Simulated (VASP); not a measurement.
A run of VASP 6.6.1:

Contents of INCAR:

```
PREC = Accurate
ENCUT = 500
EDIFF = 1E-6
ISMEAR = 0
SIGMA = 0.02
LREAL = F
LASPH = T
NELM = 120
ALGO = Normal
ISIF = 2
LWAVE = F
LCHARG = F
GGA = CA
NBANDS = 16
GGA_COMPAT = F
```

File KPOINTS:

```
regular mesh
0
Gamma
  8 6 8
```

Contents of POSCAR:

```
BP
1.0
    3.1628446873      0.0000000000      0.0000000000
    0.0000000000      4.4729378524      0.0000000000
    0.0000000000      0.0000000000      3.1788484393
B P
2 2
Direct
    0.0000000000      0.0002389462      0.0000000000
    0.5000000000      0.5002389462      0.5000000000
    0.0000000000      0.2497610538      0.5000000000
    0.5000000000      0.7497610538      0.0000000000
```

Potentials or basis: VASP PAW LDA potentials, release 64 (B, P).

Launch:

```console
$ cat potpaw_LDA.64/B/POTCAR potpaw_LDA.64/P/POTCAR > POTCAR
$ mpirun -np 1 vasp_std > vasp.out
```

Hardware: 1 thread of Intel Xeon 8481C, on a shared host.

How long does it take, and how much memory?

Wall time 32 s on 1 thread of Intel Xeon 8481C (shared host), peak memory 0.17 GiB. Counts: scf iterations 13, k points 100.
